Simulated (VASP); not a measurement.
# WSe2 in VASP: notebook

Runs on WSe2. Level: PBE+D3(BJ). Tasks: single point.

Everything below comes from runs of VASP 6.6.1. Logs are shortened: lines on timing, memory, paths and dates and some standing lists are left out, and cuts for length are marked.

**1. The cell of the first run**

The cell holds a slab with vacuum, 6 atoms: a = 3.285 Å, b = 3.285 Å, c = 24.239 Å, α = 90.00°, β = 90.00°, γ = 120.00°.

**2. Single point, PBE+D3(BJ) (layers slid over each other)**

INCAR reads:

```
PREC = Accurate
ENCUT = 520
EDIFF = 1E-6
ISMEAR = 0
SIGMA = 0.05
LREAL = F
LASPH = T
NELM = 80
ALGO = Normal
ISIF = 2
LWAVE = F
LCHARG = F
LDIPOL = T
IDIPOL = 3
DIPOL = 0.5 0.5 0.390
GGA = PE
IVDW = 12
NBANDS = 35
```

KPOINTS reads:

```
Automatic mesh
0
Gamma
  9 9 1
```

POSCAR reads:

```
WSe2
1.0
    3.2854926209      0.0000000000      0.0000000000
   -1.6427463104      2.8453200736      0.0000000000
    0.0000000000      0.0000000000     24.2386466044
Se W
4 2
Direct
    0.3333333333      0.6666666667      0.1856539300
    0.3333333333      0.6666666667      0.3246601772
    0.3333333333      1.0000000000      0.4550304925
    0.3333333333      1.0000000000      0.5940367397
    0.6666666667      0.3333333333      0.2551570536
    0.6666666667      0.6666666667      0.5245336161
```

Potentials or basis: VASP PAW PBE potentials, release 64 (Se, W_sv).

On the command line:

```
> cat potpaw_PBE.64/Se/POTCAR potpaw_PBE.64/W_sv/POTCAR > POTCAR
> mpirun -np 1 vasp_std > vasp.out
```

OUTCAR:

```text
PREC = Accurate
   ENCUT = 520
   EDIFF = 1E-6
   ISMEAR = 0
   LREAL = F
   LASPH = T
   NELM = 80
   ISIF = 2
   GGA = PE
   IVDW = 12
 IVDW          = 12

 ion  position               nearest neighbor table
   1  0.333  0.667  0.186-   5 2.54   5 2.54   5 2.54
   2  0.333  0.667  0.325-   5 2.54   5 2.54   5 2.54
   3  0.333  0.000  0.455-   6 2.54   6 2.54   6 2.54
   4  0.333  0.000  0.594-   6 2.54   6 2.54   6 2.54
   5  0.667  0.333  0.255-   1 2.54   2 2.54   1 2.54   2 2.54   1 2.54   2 2.54
   6  0.667  0.667  0.525-   3 2.54   4 2.54   3 2.54   4 2.54   3 2.54   4 2.54

  LATTYP: Found a hexagonal cell.
 ALAT       =     3.2854926209
 C/A-ratio  =     7.3774771096

  Lattice vectors:

 A1 = (   3.2854926209,   0.0000000000,   0.0000000000)
 A2 = (  -1.6427463104,   2.8453200736,   0.0000000000)
 A3 = (   0.0000000000,   0.0000000000,  24.2386466044)

Analysis of symmetry for initial positions (statically):
=====================================================================
 Subroutine PRICEL returns:
 Original cell was already a primitive cell.

 Routine SETGRP: Setting up the symmetry group for a
 hexagonal supercell.

 Subroutine GETGRP returns: Found  2 space group operations
 (whereof  1 operations were pure point group operations)
 out of a pool of 24 trial point group operations.

The static configuration has the point symmetry C_1 .
 The point group associated with its full space group is C_2 .

Analysis of symmetry for dynamics (positions and initial velocities):
=====================================================================
 Subroutine PRICEL returns:
 Original cell was already a primitive cell.

 Routine SETGRP: Setting up the symmetry group for a
 hexagonal supercell.

 Subroutine GETGRP returns: Found  2 space group operations
 (whereof  1 operations were pure point group operations)
 out of a pool of 24 trial point group operations.

The dynamic configuration has the point symmetry C_1 .
 The point group associated with its full space group is C_2 .

 Subroutine INISYM returns: Found  2 space group operations
 (whereof  1 operations are pure point group operations),
 and found     1 'primitive' translations

----------------------------------------------------------------------------------------

                                     Primitive cell

  volume of cell :     226.5896

  direct lattice vectors                    reciprocal lattice vectors
     3.285492621  0.000000000  0.000000000     0.304368360  0.175727154  0.000000000
    -1.642746310  2.845320074  0.000000000     0.000000000  0.351454309  0.000000000
     0.000000000  0.000000000 24.238646604     0.000000000  0.000000000  0.041256429

  length of vectors
     3.285492621  3.285492621 24.238646604     0.351454309  0.351454309  0.041256429

  position of ions in fractional coordinates (direct lattice)
     0.333333333  0.666666667  0.185653930
     0.333333333  0.666666667  0.324660177
     0.333333333  0.000000000  0.455030493
     0.333333333  0.000000000  0.594036740
     0.666666667  0.333333333  0.255157054
     0.666666667  0.666666667  0.524533616

  ion indices of the primitive-cell ions
   primitive index   ion index
                 1           1
                 2           2
                 3           3
                 4           4
                 5           5
                 6           6

----------------------------------------------------------------------------------------

 KPOINTS: Automatic mesh

Automatic generation of k-mesh.
 Grid dimensions read from file:
 generate k-points for:    9    9    1

 Generating k-lattice:

  Cartesian coordinates                     Fractional coordinates (reciprocal lattice)
     0.033818707  0.019525239  0.000000000     0.111111111  0.000000000  0.000000000
     0.000000000  0.039050479  0.000000000     0.000000000  0.111111111  0.000000000
     0.000000000  0.000000000  0.041256429     0.000000000  0.000000000  1.000000000

  Length of vectors
     0.039050479  0.039050479  0.041256429

  Shift w.r.t. Gamma in fractional coordinates (k-lattice)
     0.000000000  0.000000000  0.000000000

 Subroutine IBZKPT returns following result:
 ===========================================

 Found     25 irreducible k-points:

 Following reciprocal coordinates:
            Coordinates               Weight
  0.000000  0.000000  0.000000      1.000000
  0.111111  0.000000  0.000000      2.000000
  0.000000  0.111111  0.000000      4.000000
  0.222222  0.000000  0.000000      2.000000
  0.000000  0.222222  0.000000      4.000000
  0.333333  0.000000  0.000000      2.000000
[... 16 lines left out ...]
 -0.222222 -0.444444  0.000000      4.000000
  0.444444  0.333333  0.000000      4.000000
   k-points           NKPTS =     25   k-points in BZ     NKDIM =     25   number of bands    NBANDS=     35
   number of dos      NEDOS =    301   number of ions     NIONS =      6
   total plane-waves  NPLWV = 103680
   dimension x,y,z NGX =    24 NGY =   24 NGZ =  180
   dimension x,y,z NGXF=    48 NGYF=   48 NGZF=  360
   ions per type =               4   2
   NGX,Y,Z   is equivalent  to a cutoff of  12.14, 12.14, 12.35 a.u.
   NGXF,Y,Z  is equivalent  to a cutoff of  24.29, 24.29, 24.69 a.u.
 SYSTEM =  unknown system
   PREC   = accura    normal or accurate (medium, high low for compatibility)
   ISTART =      0    job   : 0-new  1-cont  2-samecut
   ICHARG =      2    charge: 1-file 2-atom 10-const
   ISPIN  =      1    spin polarized calculation?
   LNONCOLLINEAR =      F non collinear calculations
   LSORBIT =      F    spin-orbit coupling
   LASPH  =      T    aspherical Exc in radial PAW
   ENCUT  =  520.0 eV  38.22 Ry    6.18 a.u.   6.11  6.11 45.07*2*pi/ulx,y,z
   NELM   =     80;   NELMIN=  2; NELMDL= -5     # of ELM steps
   EDIFF  = 0.1E-05   stopping-criterion for ELM
   LREAL  =      F    real-space projection
   EDIFFG = 0.1E-04   stopping-criterion for IOM
   NSW    =      0    number of steps for IOM
   IBRION =     -1    ionic relax: 0-MD 1-quasi-New 2-CG
   NFREE  =      0    steps in history (QN), initial steepest desc. (CG)
   ISIF   =      2    stress and relaxation
   ISYM   =      2    0-nonsym 1-usesym 2-fastsym
   POTIM  = 0.5000    time-step for ionic-motion
   TEBEG  =    0.0;   TEEND  =   0.0 temperature during run
   PSTRESS=    0.0 pullay stress
   NELECT =      52.0000    total number of electrons
   NUPDOWN=      -1.0000    fix difference up-down
   EMIN   =  10.00;   EMAX   =-10.00  energy-range for DOS
   EFERMI =   0.00;   METHOD = LEGACY
   ISMEAR =     0;   SIGMA  =   0.05  broadening in eV -4-tet -1-fermi 0-gaus
   EFERMI_NEDOS =   21; number of points for ismear=-14 and -15
   IALGO  =     38    algorithm
   IMIX   =      4    mixing-type and parameters
     AMIX     =   0.40;   BMIX     =  1.00
     AMIX_MAG =   1.60;   BMIX_MAG =  1.00
  volume/ion in A,a.u.               =      37.76       254.85
  Fermi-wavevector in a.u.,A,eV,Ry     =   1.002296  1.894065 13.668373  1.004597
  Thomas-Fermi vector in A             =   2.134774
   LORBIT       =      0    0 simple, 1 ext, 2 COOP (PROOUT), +10 PAW based schemes
   GGA     = PE    functional components
   LHFCALC =     F    Hartree Fock is set to
   AEXX    =    0.0000 exact exchange contribution
   IVDW    =    12    specifies the selected vdW correction
   LEPSILON=     F    determine dielectric tensor
   LRPA    =     F    only Hartree local field effects (RPA)
 non-spin polarized calculation
 Gauss-broadening in eV      SIGMA  =   0.05
  energy-cutoff  :      520.00
  volume of cell :      226.59
 maximum number of plane-waves:      6144
   NGX = 13   NGY = 13   NGZ = 91

 dipolmoment           0.000000      0.000000      0.000067 electrons x Angstroem

 number of electron      51.9999988 magnetization

 dipolmoment           0.000000      0.000000     -0.000000 electrons x Angstroem

 Free energy of the ion-electron system (eV)
  ---------------------------------------------------
  ext. energy  EPLUGINS =         0.00000000
  ---------------------------------------------------
  free energy    TOTEN  =       -43.11685249 eV

  energy without entropy =      -43.11685249  energy(sigma->0) =      -43.11685249

 E-fermi :   1.2859     XC(G=0):  -6.2113

 val. band max:        0.9727846170   @ k =   0.0000   0.0000   0.0000
 cond. band min:       2.3792027692   @ k =   0.2222   0.1111   0.0000
 fundamental gap:      1.4064181522
 Fermi energy:         1.2858722207

 k-point     1 :       0.0000    0.0000    0.0000
  band No.  band energies     occupation
      1     -73.1757      2.00000
      2     -73.1757      2.00000
      3     -37.4238      2.00000
      4     -37.4238      2.00000
      5     -37.2875      2.00000
      6     -37.2875      2.00000
[... 27 lines left out ...]
     34       4.0395      0.00000
     35       5.2126      0.00000

 k-point     2 :       0.1111    0.0000    0.0000
  band No.  band energies     occupation
      1     -73.1745      2.00000
      2     -73.1745      2.00000
      3     -37.4186      2.00000
      4     -37.4186      2.00000
      5     -37.3144      2.00000
      6     -37.3144      2.00000
[... 27 lines left out ...]
     34       4.1767      0.00000
     35       5.6183      0.00000

 k-point     3 :       0.0000    0.1111    0.0000
  band No.  band energies     occupation
      1     -73.1745      2.00000
      2     -73.1745      2.00000
      3     -37.4186      2.00000
      4     -37.4186      2.00000
      5     -37.3153      2.00000
      6     -37.3140      2.00000
[... 27 lines left out ...]
     34       4.1645      0.00000
     35       5.6221      0.00000
[... 723 lines left out ...]
 k-point    23 :      -0.2222   -0.4444    0.0000
  band No.  band energies     occupation
      1     -73.1645      2.00000
      2     -73.1645      2.00000
      3     -37.4859      2.00000
      4     -37.4850      2.00000
      5     -37.3972      2.00000
      6     -37.3965      2.00000
[... 27 lines left out ...]
     34       5.5964      0.00000
     35       6.2866      0.00000

 k-point    24 :       0.4444    0.3333    0.0000
  band No.  band energies     occupation
      1     -73.1645      2.00000
      2     -73.1645      2.00000
      3     -37.4860      2.00000
      4     -37.4846      2.00000
      5     -37.3976      2.00000
      6     -37.3965      2.00000
[... 27 lines left out ...]
     34       5.6071      0.00000
     35       6.2747      0.00000

 [... further k-points ...]

------------------------ aborting loop because EDIFF is reached ----------------------------------------

 vacuum level on the upper side and lower side of the slab       (xc-potential included)        -0.147        -0.147

 Edisp (eV)   -2.39150

 E8    (eV) :    -1.0993

  FORCE on cell =-STRESS in cart. coord.  units (eV):
  Direction    XX          YY          ZZ          XY          YZ          ZX
  --------------------------------------------------------------------------------------
  -------------------------------------------------------------------------------------
  Total      -0.00391     0.12658     0.54722    -0.11300     0.45704    -0.26387
  in kB      -0.02765     0.89499     3.86929    -0.79903     3.23168    -1.86581
  external pressure =        1.58 kB  Pullay stress =        0.00 kB

 VOLUME and BASIS-vectors are now :
 -----------------------------------------------------------------------------
  energy-cutoff  :      520.00
  volume of cell :      226.59
      direct lattice vectors                 reciprocal lattice vectors
     3.285492621  0.000000000  0.000000000     0.304368360  0.175727154  0.000000000
    -1.642746310  2.845320074  0.000000000     0.000000000  0.351454309  0.000000000
     0.000000000  0.000000000 24.238646604     0.000000000  0.000000000  0.041256429

 POSITION                                       TOTAL-FORCE (eV/Angst)
 -----------------------------------------------------------------------------------
     -0.00000      1.89688      4.50000         0.002708      0.003335     -0.038817
     -0.00000      1.89688      7.86932         0.055084     -0.101490     -0.084802
      1.09516      0.00000     11.02932        -0.060351      0.098449      0.084802
      1.09516      0.00000     14.39865         0.004242      0.000677      0.038817
      1.64275      0.94844      6.18466         0.012737     -0.024003      0.008828
      1.09516      1.89688     12.71398        -0.014419      0.023032     -0.008828
 -----------------------------------------------------------------------------------
    total drift:                                0.000144      0.000083      0.000096

  FREE ENERGIE OF THE ION-ELECTRON SYSTEM (eV)
  ---------------------------------------------------
  free  energy   TOTEN  =       -45.5083523448 eV

  energy  without entropy=      -45.5083523448  energy(sigma->0) =      -45.50835234

 vacuum level on the upper side and lower side of the slab         5.817         5.817
```

It took 2.2 min on 1 thread of Intel Xeon 6975P-C (Granite Rapids), shared host; peak memory 0.41 GiB.

Results:

| Quantity | Value |
| --- | --- |
| Free energy | -45.5084 eV |
| Largest force | 0.143 eV/Å |
| Band gap on the k mesh | 1.41 eV (least direct gap 1.64 eV) |
| Dispersion energy per atom | -0.399 eV |

Forces on the atoms (eV/Å):
```
Se   0.003  0.003 -0.039
Se   0.055 -0.101 -0.085
Se  -0.060  0.098  0.085
Se   0.004  0.001  0.039
W    0.013 -0.024  0.009
W   -0.014  0.023 -0.009
```

Caveat: the cell differs from its parent crystal (layers slid over each other); spin-orbit coupling is left out, which moves the levels of the heavy elements.

**3. Single point, PBE+D3(BJ) (layers slid over each other)**

INCAR reads:

```
SYSTEM = WSe2
PREC = Accurate ; ENCUT = 520
EDIFF = 1E-7 ; ISMEAR = 0
SIGMA = 0.05 ; LREAL = .FALSE.
LASPH = .TRUE. ; NELM = 100
ALGO = Normal ; ISIF = 2
LWAVE = .FALSE. ; LCHARG = .FALSE.
LDIPOL = .TRUE. ; IDIPOL = 3
DIPOL = 0.5 0.5 0.390 ; GGA = PE
IVDW = 12 ; NBANDS = 35
```

KPOINTS reads:

```
Automatic mesh
0
G
  9 9 1
  0 0 0
```

POSCAR reads:

```
WSe2
1.0
    3.2854926209      0.0000000000      0.0000000000
   -1.6427463104      2.8453200736      0.0000000000
    0.0000000000      0.0000000000     24.2386466044
Se W
4 2
Direct
    0.3333333333      0.6666666667      0.1856539300
    0.3333333333      0.6666666667      0.3246601772
    0.3333333333      0.8333333333      0.4550304925
    0.3333333333      0.8333333333      0.5940367397
    0.6666666667      0.3333333333      0.2551570536
    0.6666666667      0.5000000000      0.5245336161
```

Potentials or basis: VASP PAW PBE potentials, release 64 (Se, W_sv).

On the command line:

```
> cat potpaw_PBE.64/Se/POTCAR potpaw_PBE.64/W_sv/POTCAR > POTCAR
> mpirun -np 1 vasp_std > vasp.out
```

It took 2.5 min on 1 thread of Intel Xeon 6975P-C (Granite Rapids), shared host; peak memory 0.4 GiB.

Results (log left out):

```
Free energy                : -45.4191 eV
Largest force              : 0.327 eV/Å
Band gap on the k mesh     : 1.32 eV (least direct gap 1.62 eV)
Dispersion energy per atom : -0.398 eV
```

Forces in eV/Å, atoms in the order of the input:
```
Se   0.000  0.002 -0.044
Se   0.063 -0.111 -0.301
Se  -0.065  0.110  0.301
Se   0.002 -0.001  0.044
W    0.014 -0.025 -0.034
W   -0.015  0.025  0.034
```

Levels at points of the mesh, in eV from the valence-band top:
| k point | band 24 | band 25 | band 26 | band 27 | band 28 | band 29 |
| --- | --- | --- | --- | --- | --- | --- |
| (0.00, 0.00, 0.00) | -1.33 | -0.79 | 0.00 | 2.72 | 2.76 | 2.84 |

Caveat: the cell differs from its parent crystal (layers slid over each other); spin-orbit coupling is left out, which moves the levels of the heavy elements.
